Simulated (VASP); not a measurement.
# ZrS in VASP: a series of runs, part 2 of 2

VASP 6.6.1. Earlier steps stand in the parts before.

### 3 Single point, r2SCAN, collinear spin

This run uses another cell than the first one.

Input file POSCAR:

```
ZrS
1.0
   10.1000000000      0.0000000000      0.0000000000
    0.0000000000      9.3000000000      0.0000000000
    0.0000000000      0.0000000000      4.2321924962
Zr S
1 1
Direct
    0.4476213800      0.5000000000      0.0000000000
    0.5523786200      0.5000000000      0.5000000000
```

Input file INCAR.step1:

```
PREC = Accurate
ENCUT = 520
ISMEAR = 0
SIGMA = 0.05
LREAL = F
LASPH = T
NELM = 150
ISPIN = 2
MAGMOM = 1.5 0.5
LMAXMIX = 4
NBANDS = 20
GGA = PE
ALGO = Normal
EDIFF = 1E-4
LWAVE = T
LCHARG = F
```

Input file INCAR.step2:

```
PREC = Accurate
ENCUT = 520
EDIFF = 1E-7
ISMEAR = 0
SIGMA = 0.05
LREAL = F
LASPH = T
NELM = 150
ALGO = Normal
ISIF = 2
LWAVE = F
LCHARG = F
ISPIN = 2
MAGMOM = 1.5 0.5
LORBIT = 11
LMAXMIX = 4
METAGGA = R2SCAN
LMIXTAU = T
NBANDS = 20
ISTART = 1
```

Input file KPOINTS:

```
Automatic mesh
0
Gamma
  1 1 15
```

Potentials or basis: VASP PAW PBE potentials, release 64 (Zr_sv, S).

On the command line:

```console
$ cat potpaw_PBE.64/Zr_sv/POTCAR potpaw_PBE.64/S/POTCAR > POTCAR
$ cp INCAR.step1 INCAR
$ mpirun -np 1 vasp_std > vasp.out
$ cp INCAR.step2 INCAR
$ mpirun -np 1 vasp_std > vasp.out
```

OUTCAR:

```text
PREC = Accurate
   ENCUT = 520
   EDIFF = 1E-7
   ISMEAR = 0
   LREAL = F
   LASPH = T
   NELM = 150
   ISIF = 2
   ISPIN = 2
   LORBIT = 11
   METAGGA = R2SCAN
   ISTART = 1

 ion  position               nearest neighbor table
   1  0.448  0.500  0.000-   2 2.37   2 2.37
   2  0.552  0.500  0.500-   1 2.37   1 2.37

  LATTYP: Found a simple orthorhombic cell.
 ALAT       =     4.2321924962
 B/A-ratio  =     2.1974425805
 C/A-ratio  =     2.3864698992

  Lattice vectors:

 A1 = (   0.0000000000,   0.0000000000,  -4.2321924962)
 A2 = (   0.0000000000,   9.3000000000,   0.0000000000)
 A3 = (  10.1000000000,   0.0000000000,   0.0000000000)

Analysis of symmetry for initial positions (statically):
=====================================================================
 Subroutine PRICEL returns:
 Original cell was already a primitive cell.

 Routine SETGRP: Setting up the symmetry group for a
[... 364 lines left out ...]
      1     -53.6436      1.00000
      2     -31.1225      1.00000
      3     -30.9790      1.00000
      4     -30.7317      1.00000
      5     -16.2675      1.00000
      6      -6.7120      1.00000
[... 173 lines left out ...]
     19       4.1363      0.00000
     20       4.2001      0.00000

------------------------ aborting loop because EDIFF is reached ----------------------------------------

  FORCE on cell =-STRESS in cart. coord.  units (eV):
  Direction    XX          YY          ZZ          XY          YZ          ZX
  --------------------------------------------------------------------------------------
  -------------------------------------------------------------------------------------
  Total        0.3151321     -0.0503776      1.5753616      0.0000000      0.0000000      0.0000000
  in kB        1.2700871     -0.2030385      6.3492305      0.0000000      0.0000000      0.0000000
  external PRESSURE =       2.4720931 kB  Pullay stress =       0.0000000 kB

 VOLUME and BASIS-vectors are now :
 -----------------------------------------------------------------------------
  energy-cutoff  :      520.00
  volume of cell :      397.53
      direct lattice vectors                 reciprocal lattice vectors
    10.100000000  0.000000000  0.000000000     0.099009901  0.000000000  0.000000000
     0.000000000  9.300000000  0.000000000     0.000000000  0.107526882  0.000000000
     0.000000000  0.000000000  4.232192496     0.000000000  0.000000000  0.236284148

 POSITION                                       TOTAL-FORCE (eV/Angst)
 -----------------------------------------------------------------------------------
      4.52098      4.65000      0.00000        -0.335649      0.000000      0.000000
      5.57902      4.65000      2.11610         0.335649      0.000000      0.000000
 -----------------------------------------------------------------------------------
    total drift:                               -0.000063      0.000000     -0.000008

  FREE ENERGIE OF THE ION-ELECTRON SYSTEM (eV)
  ---------------------------------------------------
  free  energy   TOTEN  =       -30.0216378021 eV

  energy  without entropy=      -30.0216378021  energy(sigma->0) =      -30.02163780

 total charge

# of ion       s       p       d       tot
------------------------------------------
    1        2.186   5.940   1.652   9.778
    2        1.329   2.480   0.000   3.809
--------------------------------------------------
tot          3.516   8.420   1.652  13.588

 magnetization (x)

# of ion       s       p       d       tot
------------------------------------------
    1        0.089   0.001   1.006   1.097
    2       -0.001  -0.069   0.000  -0.070
--------------------------------------------------
tot          0.088  -0.068   1.006   1.027
```

OUTCAR.step1:

```text
PREC = Accurate
   ENCUT = 520
   ISMEAR = 0
   LREAL = F
   LASPH = T
[... 592 lines left out ...]
 -----------------------------------------------------------------------------------
      4.52098      4.65000      0.00000        -0.303831      0.000000      0.000000
      5.57902      4.65000      2.11610         0.303831      0.000000      0.000000
 -----------------------------------------------------------------------------------
    total drift:                                0.001060      0.000000     -0.000000

  FREE ENERGIE OF THE ION-ELECTRON SYSTEM (eV)
  ---------------------------------------------------
  free  energy   TOTEN  =       -11.4871705955 eV

  energy  without entropy=      -11.4859907607  energy(sigma->0) =      -11.48658068
```

It took 34 min on 1 thread of Intel Xeon 8259CL, shared host; peak memory 0.71 GiB.

What came out:

- Free energy: -30.0216 eV
- Largest force: 0.336 eV/Å
- Band gap on the k mesh: 0.60 eV (least direct gap 0.87 eV)
- Net moment: 2.00 μB per cell
- Site moments: Zr +1.10; S -0.07 μB
- Valence electrons inside the program's atomic spheres: Zr 9.78; S 3.81

Forces on the atoms (eV/Å):
```
Zr  -0.336  0.000  0.000
S    0.336  0.000  0.000
```

Levels at points of the mesh, in eV from the valence-band top:
Spin up:
```
           k point  band 7  band 8  band 9  band 10  band 11  band 12  band 13  band 14
(0.00, 0.00, 0.00)   -3.90   -2.93   -0.54     0.00     0.95     0.98     3.47     3.73
```
Spin down:
```tsv
k point	band 5	band 6	band 7	band 8	band 9	band 10	band 11	band 12
(0.00, 0.00, 0.00)	-13.36	-3.80	-3.75	-2.79	1.65	1.78	1.93	2.76
```

Caveat: the PAW data sets were made with another functional, which shifts forces and pressure a little.

### 4 Single point, r2SCAN, collinear spin

This run uses another cell than the first one.

Input file POSCAR:

```
ZrS
1.0
   10.1000000000      0.0000000000      0.0000000000
    0.0000000000      9.3000000000      0.0000000000
    0.0000000000      0.0000000000      4.3235031090
Zr S
1 1
Direct
    0.4488857514      0.5000000000      0.0000000000
    0.5511142486      0.5000000000      0.5000000000
```

Input file INCAR.step1:

```
PREC = Accurate
ENCUT = 520
ISMEAR = 0
SIGMA = 0.05
LREAL = False
LASPH = True
NELM = 150
ISPIN = 2
MAGMOM = 1.5 0.5
LMAXMIX = 4
NBANDS = 20
GGA = PE
ALGO = Normal
EDIFF = 1E-4
LWAVE = True
LCHARG = False
```

Input file INCAR.step2:

```
PREC = Accurate
ENCUT = 520
EDIFF = 1E-6
ISMEAR = 0
SIGMA = 0.05
LREAL = False
LASPH = True
NELM = 150
ALGO = Normal
ISIF = 2
LWAVE = False
LCHARG = False
ISPIN = 2
MAGMOM = 1.5 0.5
LORBIT = 11
LMAXMIX = 4
METAGGA = R2SCAN
LMIXTAU = True
NBANDS = 20
ISTART = 1
```

Input file KPOINTS:

```
regular mesh
0
Gamma
  1 1 15
```

On the command line:

```console
$ cat potpaw_PBE.64/Zr_sv/POTCAR potpaw_PBE.64/S/POTCAR > POTCAR
$ cp INCAR.step1 INCAR
$ mpirun -np 1 vasp_std > vasp.out
$ cp INCAR.step2 INCAR
$ mpirun -np 1 vasp_std > vasp.out
```

Wall time 25 min (1 thread of Intel Xeon 8259CL, shared host); peak memory 0.7 GiB.

It converged, with:

* Free energy: -30.0347 eV
* Largest force: 0.005 eV/Å
* Band gap on the k mesh: 0.75 eV (least direct gap 1.00 eV)
* Net moment: 2.00 μB per cell
* Site moments: Zr +1.11; S -0.07 μB
* Valence electrons inside the program's atomic spheres: Zr 9.75; S 3.79

Forces on the atoms (eV/Å):
```
Zr  -0.005  0.000  0.000
S    0.005  0.000  0.000
```

Levels at points of the mesh, in eV from the valence-band top:
Spin up:
| k point | band 7 | band 8 | band 9 | band 10 | band 11 | band 12 | band 13 | band 14 |
| --- | --- | --- | --- | --- | --- | --- | --- | --- |
| (0.00, 0.00, 0.00) | -3.66 | -2.75 | -0.47 | 0.00 | 1.00 | 1.00 | 3.54 | 3.66 |
Spin down:
```tsv
k point	band 6	band 7	band 8	band 9	band 10	band 11
(0.00, 0.00, 0.00)	-3.65	-3.53	-2.62	1.73	1.78	1.99
```

Caveat: the PAW data sets were made with another functional, which shifts forces and pressure a little.

### 5 Overview

```tsv
cell	k mesh	gap on the mesh (eV)	moment (μB)	largest force (eV/Å)
a = 9.000, b = 9.300, c = 4.702 Å, 2 atoms, atomic positions A	1 × 1 × 14	0.85	1.99	3.19
a = 10.100, b = 9.300, c = 4.232 Å, 2 atoms, atomic positions B	1 × 1 × 15	0.60	2.00	0.34
a = 10.100, b = 9.300, c = 4.324 Å, 2 atoms, atomic positions C	1 × 1 × 15	0.75	2.00	0.01
```

Alike in all rows: task single point; level r2SCAN; potentials or basis VASP PAW PBE potentials, release 64 (Zr_sv, S); spin collinear; cutoff (eV) 520; smearing gaussian 0.05 eV.

Caveats: the PAW data sets were made with another functional, which shifts forces and pressure a little.

Total energies depend on the potentials used, so only differences within one code and one set of settings carry meaning.
